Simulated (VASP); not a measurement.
# K16Na (a cell with a defect) in VASP: single point with PBE+D3(BJ)

Aim: the single point of K16Na (a cell with a defect) with PBE+D3(BJ).

Program: VASP 6.6.1. These are calculated values, not measurements. Logs are shortened: lines on timing, memory, paths and dates and some standing lists are left out, and cuts for length are marked.

## 1. The cell of the first run

The cell holds a defect, 17 atoms: a = 10.460 Å, b = 10.460 Å, c = 10.460 Å, α = 90.00°, β = 90.00°, γ = 90.00°.

## 2. Single point, PBE+D3(BJ)

File INCAR:

```
PREC     = Accurate       # precision mode
ENCUT    = 520            # plane-wave cutoff, eV
EDIFF    = 1E-7           # SCF threshold, eV
ISMEAR   = -1             # smearing method
SIGMA    = 0.15           # smearing width, eV
LREAL    = Auto         
LASPH    = True           # aspherical terms in the spheres
NELM     = 100            # most SCF steps
ALGO     = Normal         # electronic algorithm
ISIF     = 2              # what is computed and relaxed
LWAVE    = False          # write WAVECAR
LCHARG   = True           # write CHGCAR
GGA      = PE             # functional
IVDW     = 12             # dispersion correction
LELF     = True           # ELF
LVHAR    = True         
NBANDS   = 90             # bands
```

File KPOINTS:

```
Automatic mesh
0
Gamma
  2 2 2
```

File POSCAR:

```
K16Na
1.0
   10.4600000000      0.0000000000      0.0000000000
    0.0000000000     10.4600000000      0.0000000000
    0.0000000000      0.0000000000     10.4600000000
K Na
16 1
Direct
    0.0000718929     -0.0505866157      0.0132563098
    0.5002256214     -0.0127452199      0.0105763862
    0.0001314532      0.5558697897      0.0195878585
   -0.0000030593      0.0189762906      0.5275042065
    0.2302282983      0.2501418738      0.2242718929
    0.5002424474      0.5118473231      0.0110652964
    0.4996482792      0.0069771511      0.4694322180
    0.7696531549      0.2501332696      0.2245519120
   -0.0000134799      0.4814594646      0.5260922562
    0.2442623327      0.7520884321      0.2815024857
    0.3001091778      0.2491157744      0.7339715105
    0.4996906310      0.4928869025      0.4688338432
    0.7557395793      0.7520660612      0.2816326960
    0.6991494264      0.2490411090      0.7330132887
    0.2638738050      0.7484500956      0.7392845124
    0.7362268642      0.7484477055      0.7391769598
   -0.0007877629      0.2554362333     -0.1220313576
```

Potentials or basis: VASP PAW PBE potentials, release 64 (K_sv, Na_pv).

Run with:

```console
cat potpaw_PBE.64/K_sv/POTCAR potpaw_PBE.64/Na_pv/POTCAR > POTCAR
mpirun -np 1 vasp_std > vasp.out
```

OUTCAR:

```text
PREC = Accurate
   ENCUT = 520
   EDIFF = 1E-7
   ISMEAR = -1
   LREAL = Auto
   LASPH = True
   NELM = 100
   ISIF = 2
   GGA = PE
   IVDW = 12
 IVDW          = 12

 ion  position               nearest neighbor table
   1  0.000  0.949  0.013-
   2  0.500  0.987  0.011-
   3  0.000  0.556  0.020-
   4  1.000  0.019  0.528-
   5  0.230  0.250  0.224-
   6  0.500  0.512  0.011-
[... 9 lines left out ...]
  16  0.736  0.748  0.739-
  17  0.999  0.255  0.878-

  LATTYP: Found a simple cubic cell.
 ALAT       =    10.4600000000

  Lattice vectors:

 A1 = (  10.4600000000,   0.0000000000,   0.0000000000)
 A2 = (   0.0000000000,  10.4600000000,   0.0000000000)
 A3 = (   0.0000000000,   0.0000000000,  10.4600000000)

Analysis of symmetry for initial positions (statically):
=====================================================================
 Subroutine PRICEL returns:
 Original cell was already a primitive cell.

 Routine SETGRP: Setting up the symmetry group for a
 simple cubic supercell.

 Subroutine GETGRP returns: Found  1 space group operations
 (whereof  1 operations were pure point group operations)
 out of a pool of 48 trial point group operations.

The static configuration has the point symmetry C_1 .

Analysis of symmetry for dynamics (positions and initial velocities):
=====================================================================
 Subroutine PRICEL returns:
 Original cell was already a primitive cell.

 Routine SETGRP: Setting up the symmetry group for a
 simple cubic supercell.

 Subroutine GETGRP returns: Found  1 space group operations
 (whereof  1 operations were pure point group operations)
 out of a pool of 48 trial point group operations.

The dynamic configuration has the point symmetry C_1 .

 Subroutine INISYM returns: Found  1 space group operations
 (whereof  1 operations are pure point group operations),
 and found     1 'primitive' translations

----------------------------------------------------------------------------------------

                                     Primitive cell

  volume of cell :    1144.4453

  direct lattice vectors                    reciprocal lattice vectors
    10.460000000  0.000000000  0.000000000     0.095602294  0.000000000  0.000000000
     0.000000000 10.460000000  0.000000000     0.000000000  0.095602294  0.000000000
     0.000000000  0.000000000 10.460000000     0.000000000  0.000000000  0.095602294

  length of vectors
    10.460000000 10.460000000 10.460000000     0.095602294  0.095602294  0.095602294

  position of ions in fractional coordinates (direct lattice)
     0.000071893  0.949413384  0.013256310
     0.500225621  0.987254780  0.010576386
     0.000131453  0.555869790  0.019587859
     0.999996941  0.018976291  0.527504206
     0.230228298  0.250141874  0.224271893
     0.500242447  0.511847323  0.011065296
[... 9 lines left out ...]
     0.736226864  0.748447705  0.739176960
     0.999212237  0.255436233  0.877968642

  ion indices of the primitive-cell ions
   primitive index   ion index
                 1           1
                 2           2
                 3           3
                 4           4
                 5           5
                 6           6
[... 9 lines left out ...]
                16          16
                17          17

----------------------------------------------------------------------------------------

 KPOINTS: Automatic mesh

Automatic generation of k-mesh.
 Grid dimensions read from file:
 generate k-points for:    2    2    2

 Generating k-lattice:

  Cartesian coordinates                     Fractional coordinates (reciprocal lattice)
     0.047801147  0.000000000  0.000000000     0.500000000  0.000000000  0.000000000
     0.000000000  0.047801147  0.000000000     0.000000000  0.500000000  0.000000000
     0.000000000  0.000000000  0.047801147     0.000000000  0.000000000  0.500000000

  Length of vectors
     0.047801147  0.047801147  0.047801147

  Shift w.r.t. Gamma in fractional coordinates (k-lattice)
     0.000000000  0.000000000  0.000000000

 Subroutine IBZKPT returns following result:
 ===========================================

 Found      8 irreducible k-points:

 Following reciprocal coordinates:
            Coordinates               Weight
  0.000000  0.000000  0.000000      1.000000
  0.500000  0.000000  0.000000      1.000000
  0.000000  0.500000  0.000000      1.000000
  0.000000  0.000000  0.500000      1.000000
  0.500000  0.500000  0.000000      1.000000
  0.000000  0.500000  0.500000      1.000000
  0.500000  0.000000  0.500000      1.000000
  0.500000  0.500000  0.500000      1.000000
   k-points           NKPTS =      8   k-points in BZ     NKDIM =      8   number of bands    NBANDS=     90
   number of dos      NEDOS =    301   number of ions     NIONS =     17
   total plane-waves  NPLWV = 512000
   dimension x,y,z NGX =    80 NGY =   80 NGZ =   80
   dimension x,y,z NGXF=   160 NGYF=  160 NGZF=  160
   ions per type =              16   1
   NGX,Y,Z   is equivalent  to a cutoff of  12.71, 12.71, 12.71 a.u.
   NGXF,Y,Z  is equivalent  to a cutoff of  25.43, 25.43, 25.43 a.u.
 SYSTEM =  unknown system
   PREC   = accura    normal or accurate (medium, high low for compatibility)
   ISTART =      0    job   : 0-new  1-cont  2-samecut
   ICHARG =      2    charge: 1-file 2-atom 10-const
   ISPIN  =      1    spin polarized calculation?
   LNONCOLLINEAR =      F non collinear calculations
   LSORBIT =      F    spin-orbit coupling
   LASPH  =      T    aspherical Exc in radial PAW
   ENCUT  =  520.0 eV  38.22 Ry    6.18 a.u.  19.45 19.45 19.45*2*pi/ulx,y,z
   NELM   =    100;   NELMIN=  2; NELMDL= -5     # of ELM steps
   EDIFF  = 0.1E-06   stopping-criterion for ELM
   LREAL  =      T    real-space projection
   EDIFFG = 0.1E-05   stopping-criterion for IOM
   NSW    =      0    number of steps for IOM
   IBRION =     -1    ionic relax: 0-MD 1-quasi-New 2-CG
   NFREE  =      0    steps in history (QN), initial steepest desc. (CG)
   ISIF   =      2    stress and relaxation
   ISYM   =      2    0-nonsym 1-usesym 2-fastsym
   POTIM  = 0.5000    time-step for ionic-motion
   TEBEG  =    0.0;   TEEND  =   0.0 temperature during run
   PSTRESS=    0.0 pullay stress
   NELECT =     151.0000    total number of electrons
   NUPDOWN=      -1.0000    fix difference up-down
   EMIN   =  10.00;   EMAX   =-10.00  energy-range for DOS
   EFERMI =   0.00;   METHOD = LEGACY
   ISMEAR =    -1;   SIGMA  =   0.15  broadening in eV -4-tet -1-fermi 0-gaus
   EFERMI_NEDOS =   21; number of points for ismear=-14 and -15
   IALGO  =     38    algorithm
   IMIX   =      4    mixing-type and parameters
     AMIX     =   0.40;   BMIX     =  1.00
     AMIX_MAG =   1.60;   BMIX_MAG =  1.00
  volume/ion in A,a.u.               =      67.32       454.30
  Fermi-wavevector in a.u.,A,eV,Ry     =   0.833429  1.574953  9.450668  0.694604
  Thomas-Fermi vector in A             =   1.946652
   LORBIT       =      0    0 simple, 1 ext, 2 COOP (PROOUT), +10 PAW based schemes
   GGA     = PE    functional components
   LHFCALC =     F    Hartree Fock is set to
   AEXX    =    0.0000 exact exchange contribution
   IVDW    =    12    specifies the selected vdW correction
   LEPSILON=     F    determine dielectric tensor
   LRPA    =     F    only Hartree local field effects (RPA)
 non-spin polarized calculation
  energy-cutoff  :      520.00
  volume of cell :     1144.45
 maximum number of plane-waves:     31031
 NGX is ok and might be reduce to    80

 number of electron     150.9999987 magnetization

 Free energy of the ion-electron system (eV)
  ---------------------------------------------------
  ext. energy  EPLUGINS =         0.00000000
  ---------------------------------------------------
  free energy    TOTEN  =       -18.01028294 eV

  energy without entropy =      -17.04440162  energy(sigma->0) =      -17.52734228

 E-fermi :  -0.0620     XC(G=0):  -5.8169

 val. band max:       -0.0628231280   @ k =   0.5000   0.5000   0.0000
 cond. band min:      -0.0595985695   @ k =   0.5000   0.5000   0.0000
 fundamental gap:      0.0032245585
 Fermi energy:        -0.0620010357

 k-point     1 :       0.0000    0.0000    0.0000
  band No.  band energies     occupation
      1     -32.0968      2.00000
      2     -32.0939      2.00000
      3     -32.0934      2.00000
      4     -32.0924      2.00000
      5     -32.0915      2.00000
      6     -32.0914      2.00000
[... 79 lines left out ...]
     86       0.7260      0.01041
     87       1.3944      0.00012

 k-point     2 :       0.5000    0.0000    0.0000
  band No.  band energies     occupation
      1     -32.0966      2.00000
      2     -32.0943      2.00000
      3     -32.0933      2.00000
      4     -32.0924      2.00000
      5     -32.0914      2.00000
      6     -32.0914      2.00000
[... 79 lines left out ...]
     86       0.8895      0.00351
     87       0.8948      0.00339

 k-point     3 :       0.0000    0.5000    0.0000
  band No.  band energies     occupation
      1     -32.0966      2.00000
      2     -32.0939      2.00000
      3     -32.0937      2.00000
      4     -32.0923      2.00000
      5     -32.0915      2.00000
      6     -32.0914      2.00000
[... 79 lines left out ...]
     86       0.8892      0.00352
     87       0.8934      0.00342

 k-point     4 :       0.0000    0.0000    0.5000
  band No.  band energies     occupation
      1     -32.0966      2.00000
      2     -32.0939      2.00000
      3     -32.0934      2.00000
      4     -32.0928      2.00000
      5     -32.0916      2.00000
      6     -32.0910      2.00000
[... 79 lines left out ...]
     86       0.9065      0.00313
     87       0.9086      0.00309

 k-point     5 :       0.5000    0.5000    0.0000
  band No.  band energies     occupation
      1     -32.0964      2.00000
      2     -32.0943      2.00000
      3     -32.0936      2.00000
      4     -32.0923      2.00000
      5     -32.0914      2.00000
      6     -32.0913      2.00000
[... 79 lines left out ...]
     86       1.1056      0.00083
     87       1.1878      0.00048

 k-point     6 :       0.0000    0.5000    0.5000
  band No.  band energies     occupation
      1     -32.0965      2.00000
      2     -32.0939      2.00000
      3     -32.0936      2.00000
      4     -32.0928      2.00000
      5     -32.0916      2.00000
      6     -32.0910      2.00000
[... 79 lines left out ...]
     86       1.1760      0.00052
     87       1.1920      0.00047

 k-point     7 :       0.5000    0.0000    0.5000
  band No.  band energies     occupation
      1     -32.0964      2.00000
      2     -32.0943      2.00000
      3     -32.0933      2.00000
      4     -32.0927      2.00000
      5     -32.0915      2.00000
      6     -32.0909      2.00000
[... 79 lines left out ...]
     86       1.1794      0.00051
     87       1.1905      0.00047

 k-point     8 :       0.5000    0.5000    0.5000
  band No.  band energies     occupation
      1     -32.0963      2.00000
      2     -32.0943      2.00000
      3     -32.0936      2.00000
      4     -32.0927      2.00000
      5     -32.0916      2.00000
      6     -32.0908      2.00000
[... 79 lines left out ...]
     86       1.2572      0.00030
     87       1.2816      0.00026
 [bands above 87 left out]

------------------------ aborting loop because EDIFF is reached ----------------------------------------

 Edisp (eV)   -2.05639

 E8    (eV) :    -1.1007

  FORCE on cell =-STRESS in cart. coord.  units (eV):
  Direction    XX          YY          ZZ          XY          YZ          ZX
  --------------------------------------------------------------------------------------
  -------------------------------------------------------------------------------------
  Total       0.87887     0.95080    -0.06728    -0.00062     0.08322     0.01314
  in kB       1.23039     1.33109    -0.09419    -0.00087     0.11650     0.01839
  external pressure =        0.82 kB  Pullay stress =        0.00 kB

 VOLUME and BASIS-vectors are now :
 -----------------------------------------------------------------------------
  energy-cutoff  :      520.00
  volume of cell :     1144.45
      direct lattice vectors                 reciprocal lattice vectors
    10.460000000  0.000000000  0.000000000     0.095602294  0.000000000  0.000000000
     0.000000000 10.460000000  0.000000000     0.000000000  0.095602294  0.000000000
     0.000000000  0.000000000 10.460000000     0.000000000  0.000000000  0.095602294

 POSITION                                       TOTAL-FORCE (eV/Angst)
 -----------------------------------------------------------------------------------
      0.00075      9.93086      0.13866        -0.001131      0.021668     -0.008666
      5.23236     10.32668      0.11063        -0.000991     -0.009060      0.013992
      0.00138      5.81440      0.20489        -0.000385     -0.019348     -0.004255
     10.45997      0.19849      5.51769         0.000766     -0.000788     -0.007621
      2.40819      2.61648      2.34588        -0.004432     -0.002578      0.005393
      5.23254      5.35392      0.11574        -0.000390      0.010840      0.012079
[... 9 lines left out ...]
      7.70093      7.82876      7.73179        -0.004804      0.001981     -0.008912
     10.45176      2.67186      9.18355         0.000850     -0.000613      0.000661
 -----------------------------------------------------------------------------------
    total drift:                               -0.005792      0.032729      0.004637

  FREE ENERGIE OF THE ION-ELECTRON SYSTEM (eV)
  ---------------------------------------------------
  free  energy   TOTEN  =       -20.0666693698 eV

  energy  without entropy=      -19.1007880494  energy(sigma->0) =      -19.58372871
```

Run time: 31 min. Hardware: 1 thread of Oxide Virtual Turin-like, shared host; peak memory 1.2 GiB.

Results:

* Free energy: -20.0667 eV
* Pressure: 0.1 GPa
* Largest force: 0.023 eV/Å
* Band gap on the k mesh: zero (an odd number of electrons rules out a gap without spin polarisation)
* Dispersion energy per atom: -0.121 eV

Forces on the atoms (eV/Å):
```
K   -0.001  0.022 -0.009
K   -0.001 -0.009  0.014
K    0.000 -0.019 -0.004
K    0.001 -0.001 -0.008
K   -0.004 -0.003  0.005
K    0.000  0.011  0.012
K    0.000  0.004  0.005
K    0.002 -0.003  0.006
K    0.000 -0.002 -0.005
K   -0.006  0.000 -0.007
K   -0.001  0.002  0.006
K    0.001 -0.003  0.003
K    0.007  0.000 -0.005
K    0.001 -0.001  0.004
K    0.006  0.001 -0.009
K   -0.005  0.002 -0.009
Na   0.001 -0.001  0.001
```
